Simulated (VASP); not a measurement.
Wanted: the native input for a VASP 6.6.1 run.

| Quantity | Value |
| --- | --- |
| Task | single point |
| Functional | r2SCAN |
| Potentials or basis | VASP PAW PBE potentials, release 64 (Hf_pv, Cu) |
| Cutoff | 520 eV |
| k mesh | 2 × 2 × 3 |
| Occupations | gaussian, width 0.1 eV |
| Spin | no spin polarisation |
| Dipole correction | no |
| Further INCAR settings | LREAL = Auto; ALGO = Normal; EDIFF = 1e-07; NBANDS = 90 |

Hf2Cu:

```
Hf Cu
1.0
     6.48395   -0.02965    0.00795
    -0.05453    7.06251   -0.06026
    -0.01011   -0.08478    6.22317
Hf Cu
10 5
Cartesian
  4.5441 6.4065 5.3359
  6.1380 1.4024 0.8035
  4.5116 6.3002 2.3060
  1.2205 6.3987 5.3829
  3.0221 1.5528 3.9910
  2.9696 4.3593 0.5736
  2.9935 1.3498 0.8605
  6.1248 4.3057 0.6900
  1.2433 6.4379 2.2374
  6.0341 1.5515 3.9221
  4.4481 3.2989 2.5016
  1.4011 3.0920 2.3410
  6.2970 4.5243 3.8085
  2.7506 4.6113 3.8819
  1.2738 2.9436 5.3821
```

The input as run:

POSCAR

```
Hf2Cu
1.0
    6.4839470000     -0.0296460000      0.0079490000
   -0.0545320000      7.0625120000     -0.0602650000
   -0.0101080000     -0.0847840000      6.2231680000
Hf Cu
10 5
Direct
    0.7099189939      0.9204841901      0.8654337965
    0.9485713395      0.2041125489      0.1298826689
    0.7039619819      0.8995613748      0.3783619474
    0.1973090434      0.9173247737      0.8736167278
    0.4690262235      0.2295588449      0.6429393589
    0.4633580604      0.6203659017      0.0975851413
    0.4635406371      0.1947431002      0.1395711233
    0.9499552554      0.6150274341      0.1156231028
    0.2000279251      0.9168247054      0.3681525911
    0.9335535183      0.2311747388      0.6312868690
    0.6906498221      0.4748737368      0.4056982906
    0.2204036039      0.4432927115      0.3801856684
    0.9776132539      0.6521237197      0.6170519862
    0.4307737895      0.6622936131      0.6296511100
    0.2014153184      0.4280631647      0.8687416275
```

INCAR.step1

```
SYSTEM = Hf2Cu
PREC = Accurate ; ENCUT = 520
ISMEAR = 0 ; SIGMA = 0.1
LREAL = Auto ; LASPH = .True.
NELM = 100 ; NBANDS = 90
GGA = PE ; ALGO = Normal
EDIFF = 1E-4 ; LWAVE = .True.
LCHARG = .False.
```

INCAR.step2

```
SYSTEM = Hf2Cu
PREC = Accurate ; ENCUT = 520
EDIFF = 1E-7 ; ISMEAR = 0
SIGMA = 0.1 ; LREAL = Auto
LASPH = .True. ; NELM = 100
ALGO = Normal ; ISIF = 2
LWAVE = .False. ; LCHARG = .False.
METAGGA = R2SCAN ; LMIXTAU = .True.
NBANDS = 90 ; ISTART = 1
```

KPOINTS

```
Automatic mesh
0
Gamma
  2 2 3
  0 0 0
```

Potentials or basis: VASP PAW PBE potentials, release 64 (Hf_pv, Cu).

Run with:

```console
$ cat potpaw_PBE.64/Hf_pv/POTCAR potpaw_PBE.64/Cu/POTCAR > POTCAR
$ cp INCAR.step1 INCAR
$ mpirun -np 1 vasp_std > vasp.out
$ cp INCAR.step2 INCAR
$ mpirun -np 1 vasp_std > vasp.out
```

Results of the run:

```yaml
Pressure: -0.4 GPa
Largest_force: 0.611 eV/Å
Band_gap_on_the_k_mesh: zero (an odd number of electrons rules out a gap without spin polarisation)
```

Caveat: the k points lie up to 0.48 Å⁻¹ apart, too coarse for converged energies and pressures of a metal; the PAW data sets were made with another functional, which shifts forces and pressure a little; spin-orbit coupling is left out, which moves the levels of the heavy elements.

Run time: 15 min on 1 thread of Intel(R) Xeon(R) 6975P-C (Granite Rapids), on a shared host, peak memory 0.43 GiB.
